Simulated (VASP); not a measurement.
Wanted: the native input for a VASP 6.6.1 run.

```yaml
Task: single point
Functional: PBE
Dispersion: D3(BJ)
Potentials_or_basis: VASP PAW PBE potentials, release 64 (As, Al)
Cutoff: 400 eV
k_mesh: 2 × 2 × 1
Occupations: gaussian, width 0.05 eV
Spin: no spin polarisation
Dipole_correction: yes
Further_INCAR_settings: ALGO = Normal; EDIFF = 1e-06; NBANDS = 46; NELMDL = -8
```

The structure of AlAs lies in POSCAR:

```
AlAs
1.0
    8.0103882437      0.0000000000      0.0000000000
   -4.0051941218      6.9371997132      0.0000000000
    0.0000000000      0.0000000000     23.6811841330
As Al
8 8
Direct
    0.5000000000      0.0000000000      0.3378209449
    0.5000000000      0.5000000000      0.3378209449
    0.0000000000      0.0000000000      0.3378209449
    0.0000000000      0.5000000000      0.3378209449
    0.6720205875      0.8474973601      0.4813436035
    0.6605693894      0.3191927200      0.4789488126
    0.1719425516      0.8477169636      0.4813288162
    0.1609404945      0.3195838897      0.4787916367
    0.1666666667      0.8333333333      0.3723444223
    0.1666666667      0.3333333333      0.3723444223
    0.6666666667      0.8333333333      0.3723444223
    0.6666666667      0.3333333333      0.3723444223
    0.3279194562      0.6597875788      0.4918065017
    0.3415910412      0.1804360462      0.5223377959
    0.8280226308      0.6594521881      0.4918542013
    0.8420688450      0.1804842720      0.5223399622
```

The input as run:

INCAR

```
SYSTEM = AlAs
ALGO = Normal ; DIPOL = 0.5 0.5 0.424
EDIFF = 1E-6 ; ENCUT = 400
GGA = PE ; GGA_COMPAT = .FALSE.
IDIPOL = 3 ; ISIF = 2
ISMEAR = 0 ; IVDW = 12
LASPH = .TRUE. ; LCHARG = .FALSE.
LDIPOL = .TRUE. ; LREAL = .FALSE.
LWAVE = .FALSE. ; NBANDS = 46
NELM = 120 ; NELMDL = -8
PREC = Accurate ; SIGMA = 0.05
```

KPOINTS

```
k-points
0
G
  2 2 1
  0 0 0
```

Potentials or basis: VASP PAW PBE potentials, release 64 (As, Al).

Run with:

```bash
$ cat potpaw_PBE.64/As/POTCAR potpaw_PBE.64/Al/POTCAR > POTCAR
$ mpirun -np 1 vasp_std > vasp.out
```

Results of the run:

The largest force is 0.832 eV/Å. The band gap on the k mesh is 0.02 eV and the dispersion energy per atom is -0.212 eV.

Caveat: the k points lie up to 0.45 Å⁻¹ apart; semilocal functionals underestimate gaps, and a narrow one can read as zero.

It took 6.5 min on 1 thread of AMD EPYC 7R13 Processor (Zen 3) (shared host), peak memory 0.88 GiB.
